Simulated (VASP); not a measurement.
# GaN (Fm-3m) in VASP: notebook

The runs below take GaN through single point, with HSE06.

Program: VASP 6.6.1. These are calculated values, not measurements. Logs are shortened: lines on timing, memory, paths and dates and some standing lists are left out, and cuts for length are marked.

### Step 1. The cell of the first run

The structure is cubic, space group Fm-3m (No. 225). The conventional cell has a = 4.301 Å, b = 4.301 Å, c = 4.301 Å, α = 90.00°, β = 90.00°, γ = 90.00°. Within 2.8 Å of Ga (site symmetry m-3m) lie 6 N at 2.15 Å. N (site symmetry m-3m) has 6 Ga at 2.15 Å within 2.8 Å.

### Step 2. Single point, HSE06 (strain +2.0%)

Input file POSCAR:

```
GaN
1.0
    0.0000000000      2.1506855390      2.1506855390
    2.1506855390      0.0000000000      2.1506855390
    2.1506855390      2.1506855390      0.0000000000
Ga N
1 1
Direct
    0.0000000000      0.0000000000      0.0000000000
    0.5000000000      0.5000000000      0.5000000000
```

Input file INCAR.step1:

```
PREC     = Accurate       # precision mode
ENCUT    = 520            # plane-wave cutoff, eV
EDIFF    = 1E-5           # SCF threshold, eV
ISMEAR   = 0              # smearing method
SIGMA    = 0.01           # smearing width, eV
LREAL    = F              # projectors in reciprocal space
LASPH    = T              # aspherical terms in the spheres
NELM     = 60             # most SCF steps
ALGO     = Normal         # electronic algorithm
ISIF     = 2              # what is computed and relaxed
LWAVE    = T              # write WAVECAR
LCHARG   = F              # write CHGCAR
NBANDS   = 16             # bands
GGA      = PE             # functional
KPAR     = 4
```

Input file INCAR.step2:

```
PREC     = Accurate       # precision mode
ENCUT    = 520            # plane-wave cutoff, eV
EDIFF    = 1E-7           # SCF threshold, eV
ISMEAR   = 0              # smearing method
SIGMA    = 0.01           # smearing width, eV
LREAL    = F              # projectors in reciprocal space
LASPH    = T              # aspherical terms in the spheres
NELM     = 60             # most SCF steps
ALGO     = Normal         # electronic algorithm
ISIF     = 2              # what is computed and relaxed
LWAVE    = F              # write WAVECAR
LCHARG   = F              # write CHGCAR
GGA      = PE             # functional
LHFCALC  = T              # exact exchange
HFSCREEN = 0.2079         # screening, 1/A
PRECFOCK = Normal       
NBANDS   = 16             # bands
ISTART   = 1            
KPAR     = 4
```

Input file KPOINTS:

```
Automatic mesh
0
Gamma
  8 8 8
```

Potentials or basis: VASP PAW PBE potentials, release 64 (Ga_d, N).

Run with:

```sh
cat potpaw_PBE.64/Ga_d/POTCAR potpaw_PBE.64/N/POTCAR > POTCAR
cp INCAR.step1 INCAR
mpirun -np 4 vasp_std > vasp.out
cp INCAR.step2 INCAR
mpirun -np 4 vasp_std > vasp.out
```

OUTCAR:

```text
PREC = Accurate
   ENCUT = 520
   EDIFF = 1E-7
   ISMEAR = 0
   LREAL = F
   LASPH = T
   NELM = 60
   ISIF = 2
   GGA = PE
   LHFCALC = T
   HFSCREEN = 0.2079
   PRECFOCK = Normal
   ISTART = 1

 ion  position               nearest neighbor table
   1  0.000  0.000  0.000-   2 2.15   2 2.15   2 2.15   2 2.15   2 2.15   2 2.15
   2  0.500  0.500  0.500-   1 2.15   1 2.15   1 2.15   1 2.15   1 2.15   1 2.15

  LATTYP: Found a face centered cubic cell.
 ALAT       =     4.3013710780

  Lattice vectors:

 A1 = (   0.0000000000,   2.1506855390,   2.1506855390)
 A2 = (   2.1506855390,   0.0000000000,   2.1506855390)
 A3 = (   2.1506855390,   2.1506855390,   0.0000000000)

Analysis of symmetry for initial positions (statically):
=====================================================================
 Subroutine PRICEL returns:
 Original cell was already a primitive cell.

 Routine SETGRP: Setting up the symmetry group for a
 face centered cubic supercell.

 Subroutine GETGRP returns: Found 48 space group operations
 (whereof 48 operations were pure point group operations)
 out of a pool of 48 trial point group operations.

The static configuration has the point symmetry O_h .

Analysis of symmetry for dynamics (positions and initial velocities):
=====================================================================
 Subroutine PRICEL returns:
 Original cell was already a primitive cell.

 Routine SETGRP: Setting up the symmetry group for a
 face centered cubic supercell.

 Subroutine GETGRP returns: Found 48 space group operations
 (whereof 48 operations were pure point group operations)
 out of a pool of 48 trial point group operations.

The dynamic configuration has the point symmetry O_h .

 Subroutine INISYM returns: Found 48 space group operations
 (whereof 48 operations are pure point group operations),
 and found     1 'primitive' translations

----------------------------------------------------------------------------------------

                                     Primitive cell

  volume of cell :      19.8958

  direct lattice vectors                    reciprocal lattice vectors
     0.000000000  2.150685539  2.150685539    -0.232484011  0.232484011  0.232484011
     2.150685539  0.000000000  2.150685539     0.232484011 -0.232484011  0.232484011
[... 90 lines left out ...]
   NFREE  =      0    steps in history (QN), initial steepest desc. (CG)
   ISIF   =      2    stress and relaxation
   ISYM   =      3    0-nonsym 1-usesym 2-fastsym
   POTIM  = 0.5000    time-step for ionic-motion
   TEBEG  =    0.0;   TEEND  =   0.0 temperature during run
   PSTRESS=    0.0 pullay stress
   NELECT =      18.0000    total number of electrons
   NUPDOWN=      -1.0000    fix difference up-down
   EMIN   =  10.00;   EMAX   =-10.00  energy-range for DOS
   EFERMI =   0.00;   METHOD = LEGACY
   ISMEAR =     0;   SIGMA  =   0.01  broadening in eV -4-tet -1-fermi 0-gaus
   EFERMI_NEDOS =   21; number of points for ismear=-14 and -15
   IALGO  =     38    algorithm
   IMIX   =      1    mixing-type and parameters
     AMIX     =   0.40;   BMIX     =  1.00
     AMIX_MAG =   1.60;   BMIX_MAG =  1.00
  volume/ion in A,a.u.               =       9.95        67.13
  Fermi-wavevector in a.u.,A,eV,Ry     =   1.583357  2.992110 34.110055  2.507018
  Thomas-Fermi vector in A             =   2.683140
   LORBIT       =      0    0 simple, 1 ext, 2 COOP (PROOUT), +10 PAW based schemes
   GGA     = PE    functional components
   LHFCALC =     T    Hartree Fock is set to
   PRECFOCK=normal    Normal, Fast or Accurate (Low or Medium for compatibility)
   ENCUT4O =  -1.0   cutoff for four orbital integrals eV
   NKREDX  =     1    reduce k-point grid by
   NKREDY  =     1    reduce k-point grid by
   NKREDZ  =     1    reduce k-point grid by
   AEXX    =    0.2500 exact exchange contribution
   HFSCREEN=    0.2079 screening length (either q_TF or 0.3 A-1)
   HFSCREENC=   0.2079 screening length for correlation (either q_TF or 0.3 A-1)
   ENCUTFOCK=  -1.0 apply spherical cutoff to Coloumb kernel
   IVDW    =     0    specifies the selected vdW correction
   LEPSILON=     F    determine dielectric tensor
   LRPA    =     F    only Hartree local field effects (RPA)
 non-spin polarized calculation
 Gauss-broadening in eV      SIGMA  =   0.01
  energy-cutoff  :      520.00
  volume of cell :       19.90
 maximum number of plane-waves:       546
  NGX = 18; NGY = 18; NGZ = 18

 number of electron      17.9999997 magnetization

 Free energy of the ion-electron system (eV)
  ---------------------------------------------------
  ext. energy  EPLUGINS =         0.00000000
  ---------------------------------------------------
  free energy    TOTEN  =       -13.73776337 eV

  energy without entropy =      -13.73776337  energy(sigma->0) =      -13.73776337

 E-fermi :   6.6631     XC(G=0): -10.4265

 val. band max:        6.5023954913   @ k =  -0.2500   0.1250   0.0000
 cond. band min:       7.9905711472   @ k =   0.5000   0.5000   0.0000
 fundamental gap:      1.4881756558
 Fermi energy:         6.6630539427

 k-point     1 :       0.0000    0.0000    0.0000
  band No.  band energies     occupation
      1     -11.8862      2.00000
      2      -9.8024      2.00000
      3      -9.8024      2.00000
      4      -9.8024      2.00000
      5      -9.7720      2.00000
      6      -9.7720      2.00000
[... 433 lines left out ...]
      3      -9.8278      2.00000
      4      -9.7425      2.00000
      5      -9.6181      2.00000
      6      -7.5667      2.00000
[... 8 lines left out ...]
     15      26.5887      0.00000
     16      31.2750      0.00000

 [... further k-points ...]

------------------------ aborting loop because EDIFF is reached ----------------------------------------

  FORCE on cell =-STRESS in cart. coord.  units (eV):
  Direction    XX          YY          ZZ          XY          YZ          ZX
  --------------------------------------------------------------------------------------
  -------------------------------------------------------------------------------------
  Total       -1.6457681     -1.6457681     -1.6457681      0.0000000      0.0000000     -0.0000000
  in kB     -132.5313072   -132.5313072   -132.5313072      0.0000000      0.0000000     -0.0000000
  external PRESSURE =    -132.5313072 kB  Pullay stress =       0.0000000 kB

 VOLUME and BASIS-vectors are now :
 -----------------------------------------------------------------------------
  energy-cutoff  :      520.00
  volume of cell :       19.90
      direct lattice vectors                 reciprocal lattice vectors
     0.000000000  2.150685539  2.150685539    -0.232484011  0.232484011  0.232484011
     2.150685539  0.000000000  2.150685539     0.232484011 -0.232484011  0.232484011
     2.150685539  2.150685539  0.000000000     0.232484011  0.232484011 -0.232484011

 POSITION                                       TOTAL-FORCE (eV/Angst)
 -----------------------------------------------------------------------------------
      0.00000      0.00000      0.00000         0.000000      0.000000     -0.000000
      2.15069      2.15069      2.15069        -0.000000     -0.000000      0.000000
 -----------------------------------------------------------------------------------
    total drift:                               -0.000000     -0.000000     -0.000000

  FREE ENERGIE OF THE ION-ELECTRON SYSTEM (eV)
  ---------------------------------------------------
  free  energy   TOTEN  =       -13.7377633663 eV

  energy  without entropy=      -13.7377633663  energy(sigma->0) =      -13.73776337
```

OUTCAR.step1:

```text
PREC = Accurate
   ENCUT = 520
   EDIFF = 1E-5
   ISMEAR = 0
   LREAL = F
   LASPH = T
[... 676 lines left out ...]
 -----------------------------------------------------------------------------------
      0.00000      0.00000      0.00000         0.000000     -0.000000      0.000000
      2.15069      2.15069      2.15069        -0.000000      0.000000     -0.000000
 -----------------------------------------------------------------------------------
    total drift:                                0.000000     -0.000000     -0.000000

  FREE ENERGIE OF THE ION-ELECTRON SYSTEM (eV)
  ---------------------------------------------------
  free  energy   TOTEN  =       -11.2003531544 eV

  energy  without entropy=      -11.2003531544  energy(sigma->0) =      -11.20035315
```

OSZICAR.step1:

```text
N       E                     dE             d eps       ncg     rms          rms(c)
DAV:   1     0.773174493510E+02    0.77317E+02   -0.91446E+03  1048   0.213E+03
DAV:   2    -0.810121435506E+01   -0.85419E+02   -0.80000E+02  1080   0.326E+02
DAV:   3    -0.129247158795E+02   -0.48235E+01   -0.48087E+01  1096   0.658E+01
DAV:   4    -0.129688259760E+02   -0.44110E-01   -0.44107E-01  1104   0.683E+00
DAV:   5    -0.129693876110E+02   -0.56163E-03   -0.56163E-03  1128   0.672E-01    0.720E+00
DAV:   6    -0.112254331312E+02    0.17440E+01   -0.44835E+00  1336   0.381E+01    0.239E+00
DAV:   7    -0.112157027867E+02    0.97303E-02   -0.21803E-01  1072   0.534E+00    0.156E+00
DAV:   8    -0.112026450651E+02    0.13058E-01   -0.41077E-02  1040   0.212E+00    0.612E-01
DAV:   9    -0.112002787149E+02    0.23664E-02   -0.72247E-03  1128   0.169E+00    0.136E-01
DAV:  10    -0.112003621210E+02   -0.83406E-04   -0.61599E-04  1056   0.270E-01    0.493E-02
DAV:  11    -0.112003515944E+02    0.10527E-04   -0.37750E-05  1072   0.810E-02    0.555E-03
DAV:  12    -0.112003531544E+02   -0.15600E-05   -0.32031E-06   560   0.282E-02
   1 F= -.11200353E+02 E0= -.11200353E+02  d E =-.585193E-37
```

Wall time 64 min (4 MPI ranks of Oxide Virtual Turin-like, shared host); peak memory 0.22 GiB.

Results:

```yaml
Free_energy: -13.7378 eV
Pressure: -13.3 GPa
Band_gap_on_the_k_mesh: 1.49 eV (least direct gap 3.33 eV)
```

Caveat: the cell differs from its parent crystal (strain +2.0%); the cell stands under tension; the structure was generated, so it needn't be the stable form of GaN; the PAW data sets were made with another functional, which shifts forces and pressure a little.

### Step 3. Single point, HSE06 (strain -2.0%)

Input file POSCAR:

```
GaN
1.0
    0.0000000000      2.0663449296      2.0663449296
    2.0663449296      0.0000000000      2.0663449296
    2.0663449296      2.0663449296      0.0000000000
Ga N
1 1
Direct
    0.0000000000      0.0000000000      0.0000000000
    0.5000000000      0.5000000000      0.5000000000
```

Input file INCAR.step1:

```
SYSTEM = GaN
PREC = Accurate
ENCUT = 520
EDIFF = 1E-5
ISMEAR = 0
SIGMA = 0.01
LREAL = .FALSE.
LASPH = .TRUE.
NELM = 60
ALGO = Normal
ISIF = 2
LWAVE = .TRUE.
LCHARG = .FALSE.
GGA = PE
NBANDS = 16
KPAR = 4
```

Input file INCAR.step2:

```
SYSTEM = GaN
PREC = Accurate
ENCUT = 520
EDIFF = 1E-6
ISMEAR = 0
SIGMA = 0.01
LREAL = .FALSE.
LASPH = .TRUE.
NELM = 60
ALGO = Normal
ISIF = 2
LWAVE = .FALSE.
LCHARG = .FALSE.
GGA = PE
LHFCALC = .TRUE.
HFSCREEN = 0.2079
PRECFOCK = Normal
ISTART = 1
NBANDS = 16
KPAR = 4
```

Input file KPOINTS:

```
Automatic mesh
0
G
  8 8 8
  0 0 0
```

Potentials or basis: VASP PAW PBE potentials, release 64 (Ga_d, N).

Run with:

```sh
cat potpaw_PBE.64/Ga_d/POTCAR potpaw_PBE.64/N/POTCAR > POTCAR
cp INCAR.step1 INCAR
mpirun -np 4 vasp_std > vasp.out
cp INCAR.step2 INCAR
mpirun -np 4 vasp_std > vasp.out
```

It took 29 min on 4 MPI ranks of Oxide Virtual Turin-like, shared host; peak memory 0.22 GiB.

The run converged. Its results:

```
Free energy            : -13.7350 eV
Pressure               : 16.7 GPa
Band gap on the k mesh : 2.39 eV (least direct gap 5.04 eV)
```

Levels at points of the mesh, in eV from the valence-band top:
```csv
k point,band 5,band 6,band 7,band 8,band 9,band 10,band 11,band 12,band 13,band 14
"(0.00, 0.00, 0.00)",-16.10,-16.10,-0.57,-0.57,-0.57,4.48,16.63,16.63,16.63,17.90
"(0.50, 0.00, 0.00)",-15.90,-15.90,-9.29,-0.18,-0.18,6.32,11.09,11.09,12.56,18.81
"(0.50, 0.50, 0.00)",-15.83,-12.43,-8.24,-3.51,-3.51,2.39,9.09,14.77,17.67,17.67
```

Caveat: the cell differs from its parent crystal (strain -2.0%); the cell stands under pressure; the structure was generated, so it needn't be the stable form of GaN; the PAW data sets were made with another functional, which shifts forces and pressure a little. A k mesh can miss the band edges.
